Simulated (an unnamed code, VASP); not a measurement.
This is a calculation of PtSe for VASP 6.6.1.

POSCAR

```
PtSe
1.0
    3.7018703300      0.0000000000      0.0000000000
   -1.8509351600      3.2059137500      0.0000000000
    0.0000000000      0.0000000000      3.6128420300
Pt Se
1 1
Direct
    0.0000000000      0.0000000000      0.0000000000
    0.6666666667      0.3333333333      0.5000000000
```

File INCAR.step1:

```
SYSTEM = PtSe
PREC     = Accurate       ! precision mode
ENCUT    = 400            ! plane-wave cutoff, eV
EDIFF    = 1E-5           ! SCF threshold, eV
ISMEAR   = -1             ! smearing method
SIGMA    = 0.05           ! smearing width, eV
LREAL    = .False.        ! projectors in reciprocal space
LASPH    = .True.         ! aspherical terms in the spheres
NELM     = 120            ! most SCF steps
ALGO     = Normal         ! electronic algorithm
ISIF     = 2              ! what is computed and relaxed
LWAVE    = .True.         ! write WAVECAR
LCHARG   = .False.        ! write CHGCAR
NBANDS   = 15             ! bands
GGA      = PE             ! functional
GGA_COMPAT= .False.
```

The input INCAR.step2:

```
SYSTEM = PtSe
PREC     = Accurate       ! precision mode
ENCUT    = 400            ! plane-wave cutoff, eV
EDIFF    = 1E-6           ! SCF threshold, eV
ISMEAR   = -1             ! smearing method
SIGMA    = 0.05           ! smearing width, eV
LREAL    = .False.        ! projectors in reciprocal space
LASPH    = .True.         ! aspherical terms in the spheres
NELM     = 120            ! most SCF steps
ALGO     = Normal         ! electronic algorithm
ISIF     = 2              ! what is computed and relaxed
LWAVE    = .False.        ! write WAVECAR
LCHARG   = .False.        ! write CHGCAR
GGA      = PE             ! functional
LHFCALC  = .True.         ! exact exchange
AEXX     = 0.4            ! exact-exchange fraction
HFSCREEN = 0.2            ! screening, 1/A
PRECFOCK = Normal       
NBANDS   = 15             ! bands
ISTART   = 1            
GGA_COMPAT= .False.
```

KPOINTS

```
regular mesh
0
Gamma
  4 4 4
  0 0 0
```

Potentials or basis: VASP PAW PBE potentials, release 64 (Pt, Se).

The run is started by

```console
$ cat potpaw_PBE.64/Pt/POTCAR potpaw_PBE.64/Se/POTCAR > POTCAR
$ cp INCAR.step1 INCAR
$ mpirun -np 1 vasp_std > vasp.out
$ cp INCAR.step2 INCAR
$ mpirun -np 1 vasp_std > vasp.out
```

Translate it to the unnamed code. Potentials there: unnamed-code PAW.

As run (the cutoff follows the program's own potentials):

input

```
crystal:
  lattice:
    - [3.70187033, 0.0, 0.0]
    - [-1.85093516, 3.20591375, 0.0]
    - [0.0, 0.0, 3.61284203]
  atoms:
    - { symbol: Pt, position: [0.0, 0.0, 0.0] }
    - { symbol: Se, position: [0.6666666667, 0.3333333333, 0.5] }
hamiltonian:
  xc: { exchange: pbe, correlation: pbe, exx: { coeff: 0.4, omega: 0.2 } }
  pseudopotentials: { kind: paw }
kpoints:
  mp_grid: { grid: [4, 4, 4] }
scf:
  occupations: { method: fermi_dirac, width: 0.05 }
output:
  forces: true
  stress: true
  eigenvalues: true
```

Both were run:

|  | VASP | unnamed code | unnamed code less VASP |
| --- | --- | --- | --- |
| gap on the k mesh at the Fermi level (eV) | none | none | - |
| pressure (GPa) | -17.7 | -17.5 | +0.19 |
| traceless stress, the component that is largest in VASP (GPa) | -4.10 | -4.08 | +0.025 |

VASP's potentials were made for PBE, not for PBE-based screened hybrid. A gap of «none» marks a metal or a gap that the smearing closes. The functional is the same, so the differences come from potentials, cutoffs and numerics. VASP's potentials hold 16 valence electrons a cell and the unnamed code's 34, so a difference there can come from the potentials and not from the codes.

The k mesh is coarse, so the values compare programs but aren't converged. Neither program's run includes spin-orbit coupling.

Run times:

- unnamed code: 28 s of wall time on 1 NVIDIA H100 GPU, with 2 threads of an AMD EPYC 7R13 (Zen 3).

Each time is that of a single run on a host shared with other jobs, which can slow it. A run may also have computed things that aren't shown. The unnamed code was a development build.
